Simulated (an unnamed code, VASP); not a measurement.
C: VASP beside the unnamed code

```
CELL_PARAMETERS angstrom
1.22757 -1.96230 0.00000
1.22757 1.96230 0.00000
0.00000 0.00000 7.99881
ATOMIC_POSITIONS crystal
C 0.08333 0.91667 0.75030
C 0.58333 0.41667 0.24970
C 0.91667 0.08333 0.24970
C 0.41667 0.58333 0.75030
```

Change from the starting cell: volume 9.634 Å^3 an atom, stretch along a over the lengths across it, relative to the relaxed cell 1.0835.

Alike in both runs: task single point; functional PBE; k mesh 21 × 21 × 6; occupations gaussian, width 0.15 eV; no spin polarisation.

```csv
,VASP,unnamed code
version,VASP 6.6.1,unnamed code
potentials or method,"VASP PAW PBE potentials, release 64 (C)","scalar-relativistic, plane waves, PAW"
plane-wave cutoff (eV),520,520
valence electrons in the cell,16,16
```

|  | VASP | unnamed code | unnamed code less VASP |
| --- | --- | --- | --- |
| gap on the k mesh at the Fermi level (eV) | 0.77 | 0.77 | -0.001 |
| least direct gap on the mesh (eV) | 0.88 | 0.88 | 0.000 |
| rms of the force components (eV/Å) | 1.280 | 1.274 | -0.0068 |

Atom by atom the forces differ by 0.007 eV/Å (rms over components).

Run times:

- unnamed code: 11 s of wall time on 2 threads of an Arm Neoverse V1, started by `dft run input.yaml --threads 2 --pin off --max-ram 4096MiB --backend cpu --events-out ev --progress --plain --runs-dir out`.

Each time is that of a single run on a shared host, so it is rough. A run may also have computed things that aren't shown. The unnamed code was a development build.
